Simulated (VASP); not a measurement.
# ZnCu (Pm-3m) in VASP: a series of runs

ZnCu is run at these levels: PBE; tasks: single point.

Everything below comes from runs of VASP 6.6.1. Logs are shortened: lines on timing, memory, paths and dates and some standing lists are left out, and cuts for length are marked.

### 1 The cell of the first run

The structure is cubic, space group Pm-3m (No. 221). The conventional cell has a = 2.798 Å, b = 2.798 Å, c = 2.798 Å, α = 90.00°, β = 90.00°, γ = 90.00°. Zn (site symmetry m-3m) has 8 Cu at 2.42 Å and 6 Zn at 2.80 Å within 3.2 Å. Cu (site symmetry m-3m) has 8 Zn at 2.42 Å and 6 Cu at 2.80 Å within 3.2 Å.

### 2 Single point, PBE (strain -0.050 along x and y, -0.050 along z)

INCAR

```
ALGO     = Normal         # electronic algorithm
EDIFF    = 1E-6           # SCF threshold, eV
ENCUT    = 520            # plane-wave cutoff, eV
GGA      = PE             # functional
ISIF     = 2              # what is computed and relaxed
ISMEAR   = 0              # smearing method
LASPH    = True           # aspherical terms in the spheres
LCHARG   = False          # write CHGCAR
LREAL    = False          # projectors in reciprocal space
LWAVE    = False          # write WAVECAR
NBANDS   = 18             # bands
NELM     = 80             # most SCF steps
PREC     = Accurate       # precision mode
SIGMA    = 0.15           # smearing width, eV
```

KPOINTS

```
k-points
0
Gamma
  16 16 16
```

POSCAR

```
ZnCu
1.0
    2.7977500000      0.0000000000      0.0000000000
    0.0000000000      2.7977500000      0.0000000000
    0.0000000000      0.0000000000      2.7977500000
Zn Cu
1 1
Direct
    0.5000000000      0.5000000000      0.5000000000
    0.0000000000      0.0000000000      0.0000000000
```

Potentials or basis: VASP PAW PBE potentials, release 64 (Zn, Cu).

On the command line:

```
> cat potpaw_PBE.64/Zn/POTCAR potpaw_PBE.64/Cu/POTCAR > POTCAR
> mpirun -np 1 vasp_std > vasp.out
```

OUTCAR:

```text
EDIFF = 1E-6
   ENCUT = 520
   GGA = PE
   ISIF = 2
   ISMEAR = 0
   LASPH = True
   LREAL = False
   NELM = 80
   PREC = Accurate

 ion  position               nearest neighbor table
   1  0.500  0.500  0.500-   2 2.42   2 2.42   2 2.42   2 2.42   2 2.42   2 2.42   2 2.42   2 2.42

   2  0.000  0.000  0.000-   1 2.42   1 2.42   1 2.42   1 2.42   1 2.42   1 2.42   1 2.42   1 2.42

  LATTYP: Found a simple cubic cell.
 ALAT       =     2.7977500000

  Lattice vectors:

 A1 = (   2.7977500000,   0.0000000000,   0.0000000000)
 A2 = (   0.0000000000,   2.7977500000,   0.0000000000)
 A3 = (   0.0000000000,   0.0000000000,   2.7977500000)

Analysis of symmetry for initial positions (statically):
=====================================================================
 Subroutine PRICEL returns:
 Original cell was already a primitive cell.

 Routine SETGRP: Setting up the symmetry group for a
 simple cubic supercell.

 Subroutine GETGRP returns: Found 48 space group operations
 (whereof 48 operations were pure point group operations)
 out of a pool of 48 trial point group operations.

The static configuration has the point symmetry O_h .

Analysis of symmetry for dynamics (positions and initial velocities):
=====================================================================
 Subroutine PRICEL returns:
 Original cell was already a primitive cell.

 Routine SETGRP: Setting up the symmetry group for a
 simple cubic supercell.

 Subroutine GETGRP returns: Found 48 space group operations
 (whereof 48 operations were pure point group operations)
 out of a pool of 48 trial point group operations.

The dynamic configuration has the point symmetry O_h .

 Subroutine INISYM returns: Found 48 space group operations
 (whereof 48 operations are pure point group operations),
 and found     1 'primitive' translations

----------------------------------------------------------------------------------------

                                     Primitive cell

  volume of cell :      21.8991

  direct lattice vectors                    reciprocal lattice vectors
     2.797750000  0.000000000  0.000000000     0.357430078  0.000000000  0.000000000
     0.000000000  2.797750000  0.000000000     0.000000000  0.357430078  0.000000000
     0.000000000  0.000000000  2.797750000     0.000000000  0.000000000  0.357430078

  length of vectors
     2.797750000  2.797750000  2.797750000     0.357430078  0.357430078  0.357430078

  position of ions in fractional coordinates (direct lattice)
[... 79 lines left out ...]
   EDIFF  = 0.1E-05   stopping-criterion for ELM
   LREAL  =      F    real-space projection
   EDIFFG = 0.1E-04   stopping-criterion for IOM
   NSW    =      0    number of steps for IOM
   IBRION =     -1    ionic relax: 0-MD 1-quasi-New 2-CG
   NFREE  =      0    steps in history (QN), initial steepest desc. (CG)
   ISIF   =      2    stress and relaxation
   ISYM   =      2    0-nonsym 1-usesym 2-fastsym
   POTIM  = 0.5000    time-step for ionic-motion
   TEBEG  =    0.0;   TEEND  =   0.0 temperature during run
   PSTRESS=    0.0 pullay stress
   NELECT =      23.0000    total number of electrons
   NUPDOWN=      -1.0000    fix difference up-down
   EMIN   =  10.00;   EMAX   =-10.00  energy-range for DOS
   EFERMI =   0.00;   METHOD = LEGACY
   ISMEAR =     0;   SIGMA  =   0.15  broadening in eV -4-tet -1-fermi 0-gaus
   EFERMI_NEDOS =   21; number of points for ismear=-14 and -15
   IALGO  =     38    algorithm
   IMIX   =      4    mixing-type and parameters
     AMIX     =   0.40;   BMIX     =  1.00
     AMIX_MAG =   1.60;   BMIX_MAG =  1.00
  volume/ion in A,a.u.               =      10.95        73.89
  Fermi-wavevector in a.u.,A,eV,Ry     =   1.664084  3.144662 37.676914  2.769175
  Thomas-Fermi vector in A             =   2.750689
   LORBIT       =      0    0 simple, 1 ext, 2 COOP (PROOUT), +10 PAW based schemes
   GGA     = PE    functional components
   LHFCALC =     F    Hartree Fock is set to
   AEXX    =    0.0000 exact exchange contribution
   IVDW    =     0    specifies the selected vdW correction
   LEPSILON=     F    determine dielectric tensor
   LRPA    =     F    only Hartree local field effects (RPA)
 non-spin polarized calculation
 Gauss-broadening in eV      SIGMA  =   0.15
  energy-cutoff  :      520.00
  volume of cell :       21.90
 maximum number of plane-waves:       624
 NGX is ok and might be reduce to    24

 number of electron      23.0000031 magnetization

 Free energy of the ion-electron system (eV)
  ---------------------------------------------------
  ext. energy  EPLUGINS =         0.00000000
  ---------------------------------------------------
  free energy    TOTEN  =        -4.66400454 eV

  energy without entropy =       -4.65830017  energy(sigma->0) =       -4.66115236

 E-fermi :   7.2220     XC(G=0): -13.2890

 val. band max:        7.2103214186   @ k =   0.5000   0.4375   0.2500
 cond. band min:       7.2242328204   @ k =   0.3125   0.1250   0.0625
 fundamental gap:      0.0139114018
 Fermi energy:         7.2219961316

 k-point     1 :       0.0000    0.0000    0.0000
  band No.  band energies     occupation
      1      -4.4674      2.00000
      2      -1.3322      2.00000
      3      -1.3322      2.00000
      4      -0.3355      2.00000
      5      -0.3355      2.00000
      6      -0.3355      2.00000
[... 481 lines left out ...]
      5      -0.2873      2.00000
      6       0.6696      2.00000
[... 10 lines left out ...]
     17      22.5842      0.00000
     18      23.5409      0.00000

 [... further k-points ...]

------------------------ aborting loop because EDIFF is reached ----------------------------------------

  FORCE on cell =-STRESS in cart. coord.  units (eV):
  Direction    XX          YY          ZZ          XY          YZ          ZX
  --------------------------------------------------------------------------------------
  -------------------------------------------------------------------------------------
  Total        4.2841192      4.2841192      4.2841192      0.0000000     -0.0000000      0.0000000
  in kB      313.4334988    313.4334988    313.4334988      0.0000000     -0.0000000      0.0000000
  external PRESSURE =     313.4334988 kB  Pullay stress =       0.0000000 kB

 VOLUME and BASIS-vectors are now :
 -----------------------------------------------------------------------------
  energy-cutoff  :      520.00
  volume of cell :       21.90
      direct lattice vectors                 reciprocal lattice vectors
     2.797750000  0.000000000  0.000000000     0.357430078  0.000000000  0.000000000
     0.000000000  2.797750000  0.000000000     0.000000000  0.357430078  0.000000000
     0.000000000  0.000000000  2.797750000     0.000000000  0.000000000  0.357430078

 POSITION                                       TOTAL-FORCE (eV/Angst)
 -----------------------------------------------------------------------------------
      1.39888      1.39888      1.39888         0.000000      0.000000      0.000000
      0.00000      0.00000      0.00000         0.000000      0.000000      0.000000
 -----------------------------------------------------------------------------------
    total drift:                                0.000000      0.000000     -0.000000

  FREE ENERGIE OF THE ION-ELECTRON SYSTEM (eV)
  ---------------------------------------------------
  free  energy   TOTEN  =        -4.6640045399 eV

  energy  without entropy=       -4.6583001701  energy(sigma->0) =       -4.66115236
```

Run time: 2.2 min. Hardware: 1 thread of AMD EPYC, shared host; peak memory 0.16 GiB.

What came out:

| Property | Result |
| --- | --- |
| Free energy | -4.6640 eV |
| Pressure | 31.3 GPa |
| Band gap on the k mesh | zero (an odd number of electrons rules out a gap without spin polarisation) |

Levels at points of the mesh, in eV from the Fermi level:
```csv
k point,band 10,band 11,band 12,band 13,band 14,band 15
"(0.00, 0.00, 0.00)",-3.10,-3.10,6.74,6.74,6.74,12.21
"(0.50, 0.00, 0.00)",-3.83,-3.23,-2.22,13.07,13.07,13.64
"(0.50, 0.50, 0.00)",-2.83,-2.48,-2.48,2.41,2.69,15.62
"(0.50, 0.50, 0.50)",-2.81,4.66,4.66,4.66,4.96,4.96
```

Caveat: the cell differs from its parent crystal (strain -0.050 along x and y, -0.050 along z); the cell stands under pressure.

### 3 Single point, PBE (strain -0.025 along x and y, -0.025 along z)

INCAR

```
SYSTEM = ZnCu
  PREC = Accurate
  ENCUT = 520
  EDIFF = 1E-6
  ISMEAR = 0
  SIGMA = 0.15
  LREAL = .FALSE.
  LASPH = .TRUE.
  NELM = 60
  ALGO = Normal
  ISIF = 2
  LWAVE = .FALSE.
  LCHARG = .FALSE.
  GGA = PE
  NBANDS = 18
```

KPOINTS

```
Automatic mesh
0
G
  16 16 16
  0 0 0
```

POSCAR

```
ZnCu
1.0
    2.8713750000      0.0000000000      0.0000000000
    0.0000000000      2.8713750000      0.0000000000
    0.0000000000      0.0000000000      2.8713750000
Zn Cu
1 1
Direct
    0.5000000000      0.5000000000      0.5000000000
    0.0000000000      0.0000000000      0.0000000000
```

Potentials or basis: VASP PAW PBE potentials, release 64 (Zn, Cu).

On the command line:

```
> cat potpaw_PBE.64/Zn/POTCAR potpaw_PBE.64/Cu/POTCAR > POTCAR
> mpirun -np 1 vasp_std > vasp.out
```

OUTCAR:

```text
SYSTEM = ZnCu
   PREC = Accurate
   ENCUT = 520
   EDIFF = 1E-6
   ISMEAR = 0
   LREAL = .FALSE.
   LASPH = .TRUE.
   NELM = 60
   ISIF = 2
   GGA = PE

 ion  position               nearest neighbor table
   1  0.500  0.500  0.500-   2 2.49   2 2.49   2 2.49   2 2.49   2 2.49   2 2.49   2 2.49   2 2.49

   2  0.000  0.000  0.000-   1 2.49   1 2.49   1 2.49   1 2.49   1 2.49   1 2.49   1 2.49   1 2.49

  LATTYP: Found a simple cubic cell.
 ALAT       =     2.8713750000

  Lattice vectors:

 A1 = (   2.8713750000,   0.0000000000,   0.0000000000)
 A2 = (   0.0000000000,   2.8713750000,   0.0000000000)
 A3 = (   0.0000000000,   0.0000000000,   2.8713750000)

Analysis of symmetry for initial positions (statically):
=====================================================================
 Subroutine PRICEL returns:
 Original cell was already a primitive cell.

 Routine SETGRP: Setting up the symmetry group for a
 simple cubic supercell.

 Subroutine GETGRP returns: Found 48 space group operations
 (whereof 48 operations were pure point group operations)
 out of a pool of 48 trial point group operations.

The static configuration has the point symmetry O_h .

Analysis of symmetry for dynamics (positions and initial velocities):
=====================================================================
 Subroutine PRICEL returns:
 Original cell was already a primitive cell.

 Routine SETGRP: Setting up the symmetry group for a
 simple cubic supercell.

 Subroutine GETGRP returns: Found 48 space group operations
 (whereof 48 operations were pure point group operations)
 out of a pool of 48 trial point group operations.

The dynamic configuration has the point symmetry O_h .

 Subroutine INISYM returns: Found 48 space group operations
 (whereof 48 operations are pure point group operations),
 and found     1 'primitive' translations

----------------------------------------------------------------------------------------

[... 110 lines left out ...]
   IMIX   =      4    mixing-type and parameters
     AMIX     =   0.40;   BMIX     =  1.00
     AMIX_MAG =   1.60;   BMIX_MAG =  1.00
  volume/ion in A,a.u.               =      11.84        79.88
  Fermi-wavevector in a.u.,A,eV,Ry     =   1.621415  3.064030 35.769536  2.628987
  Thomas-Fermi vector in A             =   2.715195
   LORBIT       =      0    0 simple, 1 ext, 2 COOP (PROOUT), +10 PAW based schemes
   GGA     = PE    functional components
   LHFCALC =     F    Hartree Fock is set to
   AEXX    =    0.0000 exact exchange contribution
   IVDW    =     0    specifies the selected vdW correction
   LEPSILON=     F    determine dielectric tensor
   LRPA    =     F    only Hartree local field effects (RPA)
 non-spin polarized calculation
 Gauss-broadening in eV      SIGMA  =   0.15
  energy-cutoff  :      520.00
  volume of cell :       23.67
 maximum number of plane-waves:       656
 NGX is ok and might be reduce to    24

 number of electron      22.9999979 magnetization

 Free energy of the ion-electron system (eV)
  ---------------------------------------------------
  ext. energy  EPLUGINS =         0.00000000
  ---------------------------------------------------
  free energy    TOTEN  =        -4.91265706 eV

  energy without entropy =       -4.90652496  energy(sigma->0) =       -4.90959101

 E-fermi :   6.3315     XC(G=0): -12.8331

 val. band max:        6.3224567597   @ k =   0.4375   0.3750   0.3750
 cond. band min:       6.3519436874   @ k =   0.4375   0.4375   0.3125
 fundamental gap:      0.0294869277
 Fermi energy:         6.3314909711

 k-point     1 :       0.0000    0.0000    0.0000
  band No.  band energies     occupation
      1      -4.6478      2.00000
      2      -1.8315      2.00000
      3      -1.8315      2.00000
      4      -1.0000      2.00000
      5      -1.0000      2.00000
      6      -1.0000      2.00000
[... 481 lines left out ...]
      5      -0.9628      2.00000
      6       0.2249      2.00000
[... 10 lines left out ...]
     17      21.0211      0.00000
     18      21.9260      0.00000

 [... further k-points ...]

------------------------ aborting loop because EDIFF is reached ----------------------------------------

  FORCE on cell =-STRESS in cart. coord.  units (eV):
  Direction    XX          YY          ZZ          XY          YZ          ZX
  --------------------------------------------------------------------------------------
  -------------------------------------------------------------------------------------
  Total        2.1334334      2.1334334      2.1334334     -0.0000000     -0.0000000      0.0000000
  in kB      144.3842881    144.3842881    144.3842881     -0.0000000     -0.0000000      0.0000000
  external PRESSURE =     144.3842881 kB  Pullay stress =       0.0000000 kB

 VOLUME and BASIS-vectors are now :
 -----------------------------------------------------------------------------
  energy-cutoff  :      520.00
  volume of cell :       23.67
      direct lattice vectors                 reciprocal lattice vectors
     2.871375000  0.000000000  0.000000000     0.348265204  0.000000000  0.000000000
     0.000000000  2.871375000  0.000000000     0.000000000  0.348265204  0.000000000
     0.000000000  0.000000000  2.871375000     0.000000000  0.000000000  0.348265204

 POSITION                                       TOTAL-FORCE (eV/Angst)
 -----------------------------------------------------------------------------------
      1.43569      1.43569      1.43569         0.000000      0.000000      0.000000
      0.00000      0.00000      0.00000         0.000000      0.000000      0.000000
 -----------------------------------------------------------------------------------
    total drift:                                0.000000      0.000000     -0.000000

  FREE ENERGIE OF THE ION-ELECTRON SYSTEM (eV)
  ---------------------------------------------------
  free  energy   TOTEN  =        -4.9126570614 eV

  energy  without entropy=       -4.9065249560  energy(sigma->0) =       -4.90959101
```

OSZICAR:

```text
N       E                     dE             d eps       ncg     rms          rms(c)
DAV:   1     0.114777600195E+03    0.11478E+03   -0.11360E+04  6452   0.217E+03
DAV:   2    -0.123072000367E+01   -0.11601E+03   -0.11120E+03  5962   0.304E+02
DAV:   3    -0.602398025941E+01   -0.47933E+01   -0.47639E+01  6634   0.759E+01
DAV:   4    -0.606226996770E+01   -0.38290E-01   -0.38277E-01  6810   0.633E+00
DAV:   5    -0.606277703916E+01   -0.50707E-03   -0.50706E-03  6636   0.743E-01    0.102E+01
DAV:   6    -0.578202742746E+01    0.28075E+00   -0.14019E+01  6342   0.933E+01    0.577E+00
DAV:   7    -0.492768975585E+01    0.85434E+00   -0.30739E+00  6454   0.904E+01    0.262E+00
DAV:   8    -0.492189777215E+01    0.57920E-02   -0.11421E-01  6720   0.417E+00    0.135E+00
DAV:   9    -0.491273844908E+01    0.91593E-02   -0.94796E-03  7646   0.215E+00    0.963E-02
DAV:  10    -0.491267337836E+01    0.65071E-04   -0.10201E-03  8932   0.812E-01    0.517E-02
DAV:  11    -0.491265834692E+01    0.15031E-04   -0.10989E-04  7758   0.312E-01    0.976E-03
DAV:  12    -0.491265733125E+01    0.10157E-05   -0.49959E-06  5938   0.319E-02    0.107E-03
DAV:  13    -0.491265706143E+01    0.26982E-06   -0.31306E-07  3248   0.100E-02
   1 F= -.49126571E+01 E0= -.49095910E+01  d E =-.613211E-02
```

Wall time 2.2 min (1 thread of AMD EPYC, shared host); peak memory 0.16 GiB.

What came out:

| Property | Result |
| --- | --- |
| Free energy | -4.9127 eV |
| Pressure | 14.4 GPa |
| Band gap on the k mesh | zero (an odd number of electrons rules out a gap without spin polarisation) |

Levels at points of the mesh, in eV from the Fermi level:
| k point | band 10 | band 11 | band 12 | band 13 | band 14 | band 15 |
| --- | --- | --- | --- | --- | --- | --- |
| (0.00, 0.00, 0.00) | -2.90 | -2.90 | 6.48 | 6.48 | 6.48 | 11.72 |
| (0.50, 0.00, 0.00) | -3.54 | -3.00 | -2.11 | 12.37 | 12.37 | 12.97 |
| (0.50, 0.50, 0.00) | -2.65 | -2.16 | -2.16 | 2.07 | 2.38 | 14.75 |
| (0.50, 0.50, 0.50) | -2.63 | 4.39 | 4.50 | 4.50 | 4.50 | 4.73 |

Caveat: the cell differs from its parent crystal (strain -0.025 along x and y, -0.025 along z); the cell stands under pressure.

### 4 Single point, PBE (strain +0.025 along x and y, +0.025 along z)

INCAR

```
PREC = Accurate
ENCUT = 520
EDIFF = 1E-6
ISMEAR = 0
SIGMA = 0.15
LREAL = F
LASPH = T
NELM = 60
ALGO = Fast
ISIF = 2
LWAVE = F
LCHARG = F
GGA = PE
NBANDS = 18
```

KPOINTS

```
regular mesh
0
Gamma
  16 16 16
```

POSCAR

```
ZnCu
1.0
    3.0186250000      0.0000000000      0.0000000000
    0.0000000000      3.0186250000      0.0000000000
    0.0000000000      0.0000000000      3.0186250000
Zn Cu
1 1
Direct
    0.5000000000      0.5000000000      0.5000000000
    0.0000000000      0.0000000000      0.0000000000
```

On the command line:

```
> cat potpaw_PBE.64/Zn/POTCAR potpaw_PBE.64/Cu/POTCAR > POTCAR
> mpirun -np 1 vasp_std > vasp.out
```

Run time: 3 min. Hardware: 1 thread of AMD EPYC, shared host; peak memory 0.17 GiB.

It converged, with:

```yaml
Free_energy: -4.9933 eV
Pressure: -4.5 GPa
Band_gap_on_the_k_mesh: zero (an odd number of electrons rules out a gap without spin polarisation)
```

Levels at points of the mesh, in eV from the Fermi level:
| k point | band 10 | band 11 | band 12 | band 13 | band 14 | band 15 |
| --- | --- | --- | --- | --- | --- | --- |
| (0.00, 0.00, 0.00) | -2.59 | -2.59 | 6.00 | 6.00 | 6.00 | 10.83 |
| (0.50, 0.00, 0.00) | -3.06 | -2.64 | -1.93 | 11.11 | 11.11 | 11.77 |
| (0.50, 0.50, 0.00) | -2.37 | -1.64 | -1.64 | 1.47 | 1.85 | 13.18 |
| (0.50, 0.50, 0.50) | -2.35 | 3.36 | 4.20 | 4.20 | 4.20 | 4.31 |

Caveat: the cell differs from its parent crystal (strain +0.025 along x and y, +0.025 along z); the cell stands under tension.

### 5 The runs side by side

| cell | gap on the mesh (eV) | pressure (GPa) |
| --- | --- | --- |
| a = 2.798 Å, 2 atoms | none | 31.3 |
| a = 2.871 Å, 2 atoms | none | 14.4 |
| a = 3.019 Å, 2 atoms | none | -4.5 |

Alike in all rows: task single point; level PBE; potentials or basis VASP PAW PBE potentials, release 64 (Zn, Cu); no spin polarisation; k mesh 16 × 16 × 16; cutoff (eV) 520; smearing gaussian 0.15 eV.

Caveats: the cell stands under pressure (at least some runs); the cell stands under tension (at least some runs).

Total energies depend on the potentials used, so only differences within one code and one set of settings carry meaning.

The gap in the log of VASP goes by the Fermi energy; the results here count the filled bands.